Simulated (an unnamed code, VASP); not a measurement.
This is a calculation of Nb for the unnamed code.

The input input.yaml:

```yaml
crystal:
  lattice:
    - [-1.66395, 1.66395, 1.66395]
    - [1.66395, -1.66395, 1.66395]
    - [1.66395, 1.66395, -1.66395]
  atoms:
    - { symbol: Nb, position: [0.0, 0.0, 0.0] }
kpoints:
  mp_grid: { grid: [11, 11, 11] }
scf:
  occupations: { method: gaussian, width: 0.028 }
hamiltonian:
  xc: pbe
  pseudopotentials: { kind: all_electron, lapw: { basis_error: 0.001 } }
output:
  forces: true
  stress: true
  eigenvalues: true
```

Potentials or basis: all-electron LAPW, scalar-relativistic.

Command:

```sh
$ dft run input.yaml --threads 1 --pin off --max-ram 3072MiB --backend cpu --events-out ev --progress --plain --runs-dir out
```

Translate it to VASP 6.6.1. Potentials there: VASP PAW PBE potentials, release 64 (Nb_sv).

As run (the cutoff follows the program's own potentials):

The input INCAR:

```
SYSTEM = Nb
  PREC = Accurate
  ENCUT = 500
  EDIFF = 1E-6
  ISMEAR = 0
  SIGMA = 0.028000000000000004
  LREAL = .False.
  LASPH = .True.
  NELM = 120
  ALGO = Normal
  ISIF = 2
  LWAVE = .False.
  LCHARG = .False.
  GGA = PE
  NBANDS = 12
  GGA_COMPAT = .False.
```

The input KPOINTS:

```
Automatic mesh
0
Gamma
  11 11 11
  0 0 0
```

File POSCAR:

```
Nb
1.0
   -1.6639500000      1.6639500000      1.6639500000
    1.6639500000     -1.6639500000      1.6639500000
    1.6639500000      1.6639500000     -1.6639500000
Nb
1
Direct
    0.0000000000      0.0000000000      0.0000000000
```

Potentials or basis: VASP PAW PBE potentials, release 64 (Nb_sv).

Command:

```bash
$ cat potpaw_PBE.64/Nb_sv/POTCAR > POTCAR
$ mpirun -np 1 vasp_std > vasp.out
```

Both were run:

|  | VASP | unnamed code | unnamed code less VASP |
| --- | --- | --- | --- |
| gap on the k mesh at the Fermi level (eV) | none | none | - |
| pressure (GPa) | -2.1 | -1.7 | +0.38 |

A gap of «none» marks a metal or a gap that the smearing closes. The unnamed code ran all-electron here, and VASP with PAW potentials.

How long it took:

|  | unnamed code | VASP |
| --- | --- | --- |
| wall time | 4 s | not given |
| run on | 1 thread | 1 core |
| processor | Arm Neoverse V1 | Intel Xeon 8259CL |
| launch command | `dft run input.yaml --threads 1 --pin off --max-ram 3072MiB --backend cpu --events-out ev --progress --plain --runs-dir out` | `mpirun -np 1 vasp_std > vasp.out` |

Each run was timed once on a host shared with other jobs, which can slow it. A run may also have computed things that aren't shown. The unnamed code was a development build. These times show the scale of the cost.
